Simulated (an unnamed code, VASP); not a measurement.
**Ga2O3 in VASP and in the unnamed code**

```
Ga O
1.0
     2.52866    1.45992    4.54169
    -2.52866    1.45992    4.54169
     0.00000   -2.91984    4.54169
Ga O
4 6
Direct
  0.35577 0.35577 0.35577
  0.14423 0.14423 0.14423
  0.64423 0.64423 0.64423
  0.85577 0.85577 0.85577
  0.55316 0.94684 0.25000
  0.25000 0.55316 0.94684
  0.94684 0.25000 0.55316
  0.44684 0.05316 0.75000
  0.75000 0.44684 0.05316
  0.05316 0.75000 0.44684
```

Alike in both runs: task relaxation of cell and atoms; functional PBE; dispersion D3(BJ); k mesh 6 × 6 × 6; occupations gaussian, width 0.02 eV; no spin polarisation.

|  | VASP | unnamed code |
| --- | --- | --- |
| version | VASP 6.6.1 | unnamed code |
| potentials or method | VASP PAW PBE potentials, release 64 (Ga_d, O) | scalar-relativistic, plane waves, PAW |
| plane-wave cutoff (eV) | 600 | 420 |
| valence electrons in the cell | 88 | 88 |

|  | VASP | unnamed code | unnamed code less VASP |
| --- | --- | --- | --- |
| gap on the k mesh at the Fermi level, each at its own relaxed structure (eV) | 2.54 | 2.57 | +0.039 |
| relaxed volume (Å³/atom) | 9.92 | 9.89 | -0.032 |
| relaxed length of the cell vector where the two differ most in proportion (Å) | 5.374 | 5.365 | -0.0094 |

Time and hardware:

|  | VASP | unnamed code |
| --- | --- | --- |
| wall time | not given | 46 s |
| run on | 1 core | 1 thread |
| processor | Intel Xeon 6975P-C (Granite Rapids) | Intel Xeon 6975P-C (Granite Rapids) |
| launch command | `mpirun -np 1 vasp_std > vasp.out` | `dft run input.yaml --threads 1 --pin off --max-ram 2560MiB --backend cpu --events-out ev --progress --plain --runs-dir out` |

Each time is that of a single run on a shared host, so it is rough. The unnamed code's time covers its whole relaxation, of 7 steps. The unnamed code was a development build. These times show the scale of the cost.
